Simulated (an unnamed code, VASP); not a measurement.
## One calculation of Al9H, two programs

The input INCAR:

```
PREC = Accurate ; ENCUT = 520
EDIFF = 1E-6 ; ISMEAR = 0
SIGMA = 0.1 ; LREAL = False
LASPH = True ; NELM = 80
ALGO = Normal ; ISIF = 2
LWAVE = False ; LCHARG = False
LDIPOL = True ; IDIPOL = 3
DIPOL = 0.5 0.5 0.307 ; GGA = PE
NBANDS = 25
```

File KPOINTS:

```
Automatic mesh
0
Gamma
  9 3 1
```

Contents of POSCAR:

```
Al9H
1.0
    2.8543223330      0.0000000000      0.0000000000
   -1.4271611665      9.7033329366      0.0000000000
    0.0000000000      0.0000000000     21.7902708969
Al H
9 1
Direct
    0.5324485604      0.0648971207      0.1835681630
    0.6709687938      0.3419375876      0.2292758741
    0.2986728405      0.5973456810      0.2384174163
    0.9263768872      0.8527537744      0.2475589585
    0.0639738222      0.1277383808      0.2937147080
    0.1995905480      0.4042696935      0.3452583266
    0.8288544886      0.6597110299      0.3524478004
    0.4526361687      0.9111292155      0.3607640453
    0.5925232094      0.1814597089      0.4034034702
    1.0925232094      0.6814597089      0.4121229580
```

Input for the unnamed code:

```yaml
crystal:
  lattice:
    - [2.854322333, 0.0, 0.0]
    - [-1.4271611665, 9.7033329366, 0.0]
    - [0.0, 0.0, 21.7902708969]
  atoms:
    - { symbol: Al, position: [0.5324485604, 0.0648971207, 0.183568163] }
    - { symbol: Al, position: [0.6709687938, 0.3419375876, 0.2292758741] }
    - { symbol: Al, position: [0.2986728405, 0.597345681, 0.2384174163] }
    - { symbol: Al, position: [0.9263768872, 0.8527537744, 0.2475589585] }
    - { symbol: Al, position: [0.0639738222, 0.1277383808, 0.293714708] }
    - { symbol: Al, position: [0.199590548, 0.4042696935, 0.3452583266] }
    - { symbol: Al, position: [0.8288544886, 0.6597110299, 0.3524478004] }
    - { symbol: Al, position: [0.4526361687, 0.9111292155, 0.3607640453] }
    - { symbol: Al, position: [0.5925232094, 0.1814597089, 0.4034034702] }
    - { symbol: H, position: [1.0925232094, 0.6814597089, 0.412122958] }
basis:
  ecutwfc: 420
kpoints:
  mp_grid: { grid: [9, 3, 1] }
hamiltonian:
  xc: pbe
scf:
  occupations: { method: gaussian, width: 0.1 }
output:
  forces: true
  eigenvalues: true
  write_density: true
  write_potential: true
  elf: true
  volumetric_format: npy
efield:
  axis: 3
  dipole_correction: true
  ramp_width: 0.04
```

Alike in both runs: task single point; functional PBE; k mesh 9 × 3 × 1; occupations gaussian, width 0.1 eV; no spin polarisation.

|  | VASP | unnamed code |
| --- | --- | --- |
| version | VASP 6.6.1 | unnamed code |
| potentials or method | VASP PAW PBE potentials, release 64 (Al, H) | scalar-relativistic, plane waves, PAW |
| plane-wave cutoff (eV) | 520 | 420 |
| valence electrons in the cell | 28 | 28 |

```csv
,VASP,unnamed code,unnamed code less VASP
gap on the k mesh at the Fermi level (eV),none,none,-
rms of the force components (eV/Å),0.510,0.510,+0.0005
```

Atom by atom the forces differ by 0.001 eV/Å (rms over components). A gap of «none» marks a metal or a gap that the smearing closes. The functional is the same, so the differences come from potentials, cutoffs and numerics. The unnamed code's warnings: xc potential rough in thin density.

How long it took:

|  | unnamed code | VASP |
| --- | --- | --- |
| wall time | 13 s | not given |
| run on | 1 thread | 1 core |
| processor | Intel Xeon 6975P-C (Granite Rapids) | AMD EPYC 7R13 (Zen 3) |
| launch command | `dft run input.yaml --threads 1 --pin off --max-ram 3072MiB --backend cpu --events-out ev --progress --plain --runs-dir out` | `mpirun -np 1 vasp_std > vasp.out` |

Each run was timed once on a shared host, so it is rough. A run may also have computed things that aren't shown. The unnamed code was a development build. These times show the scale of the cost.
